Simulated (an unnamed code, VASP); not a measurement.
**Two plane-wave programs on Sc3BAu**

```
Sc B Au
1.0
     6.81138    0.00000    0.00000
    -3.40569    5.89883    0.00000
     0.00000    0.00000    4.62190
Sc B Au
6 2 2
Direct
  0.82333 0.64666 0.75000
  0.35334 0.17667 0.75000
  0.82333 0.17667 0.75000
  0.17667 0.35334 0.25000
  0.64666 0.82333 0.25000
  0.17667 0.82333 0.25000
  0.00000 0.00000 0.00000
  0.00000 0.00000 0.50000
  0.33333 0.66667 0.75000
  0.66667 0.33333 0.25000
```

Alike in both runs: functional PBE; k mesh 3 × 3 × 4; occupations gaussian, width 0.1 eV; no spin polarisation.

The unnamed code relaxed the structure, and its values are those at the end. VASP's run is a single point on that final structure, the one shown.

```csv
,VASP,unnamed code
version,VASP 6.6.1,unnamed code
potentials or method,"VASP PAW PBE potentials, release 64 (Sc_sv, B, Au)","scalar-relativistic, plane waves, PAW"
plane-wave cutoff (eV),520,420
valence electrons in the cell,94,110
```

The unnamed code gave:

```
gap on the k mesh at the Fermi level (eV) : none
pressure (GPa)                            : -0.1
rms of the force components (eV/Å)        : 0.000
```

What did VASP give for the same quantities?

gap on the k mesh at the Fermi level (eV): none; pressure (GPa): 0.0; rms of the force components (eV/Å): 0.011.

A gap of «none» marks a metal or a gap that the smearing closes. The functional is the same, so the differences come from potentials, cutoffs and numerics. VASP's potentials hold 94 valence electrons a cell and the unnamed code's 110, so a difference there can come from the potentials and not from the codes.

Neither program's run includes spin-orbit coupling.

Time and hardware:

- unnamed code: 221 s of wall time on 1 thread of an Intel Xeon at 2.5 GHz (Skylake/Cascade Lake), started by `dft run input.yaml --threads 1 --pin off --max-ram 2560MiB --backend cpu --events-out ev --progress --plain --runs-dir out`.

Each run was timed once on a shared host, so it is rough. The unnamed code's time covers its whole relaxation, of 11 steps. The unnamed code was a development build.
